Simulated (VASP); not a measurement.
Set up this calculation in VASP 6.6.1, as the native input.

- Task: single point
- Functional: PBEsol
- Potentials or basis: VASP PAW PBE potentials, release 64 (Sn_d, Te)
- Cutoff: 500 eV
- k mesh: 10 × 10 × 10
- Occupations: gaussian, width 0.03 eV
- Spin: no spin polarisation
- Dipole correction: no
- Further INCAR settings: ALGO = Normal; EDIFF = 1e-06; NBANDS = 17

The structure of SnTe lies in POSCAR:

```
SnTe
1.0
    0.0000000000      2.9039800000      2.9039800000
    2.9039800000      0.0000000000      2.9039800000
    2.9039800000      2.9039800000      0.0000000000
Sn Te
1 1
Direct
    0.0000000000      0.0000000000      0.0000000000
    0.5000000000      0.5000000000      0.5000000000
```

This cell differs from its parent crystal: strain -0.080 along x and y, -0.080 along z.

One way to write it, as run:

INCAR

```
SYSTEM = SnTe
ALGO = Normal
EDIFF = 1E-6
ENCUT = 500
GGA = PS
GGA_COMPAT = .FALSE.
ISIF = 2
ISMEAR = 0
LASPH = .TRUE.
LCHARG = .FALSE.
LREAL = .FALSE.
LWAVE = .FALSE.
NBANDS = 17
NELM = 120
PREC = Accurate
SIGMA = 0.03
```

KPOINTS

```
k-points
0
G
  10 10 10
  0 0 0
```

Potentials or basis: VASP PAW PBE potentials, release 64 (Sn_d, Te).

Run with:

```bash
$ cat potpaw_PBE.64/Sn_d/POTCAR potpaw_PBE.64/Te/POTCAR > POTCAR
$ mpirun -np 1 vasp_std > vasp.out
```

It gave:

```json
{"Pressure": "19.1 GPa", "Band gap on the k mesh": "zero (bands 10 and 11 overlap by 0.09 eV)"}
```

Caveat: the cell differs from its parent crystal (strain -0.080 along x and y, -0.080 along z); the cell stands under pressure; semilocal functionals underestimate gaps, and a narrow one can read as zero; the PAW data sets were made with another functional, which shifts forces and pressure a little; spin-orbit coupling is left out, which moves the levels of the heavy elements.

Wall time 24 s on 1 thread of Intel Xeon 8481C (shared host), peak memory 0.19 GiB.
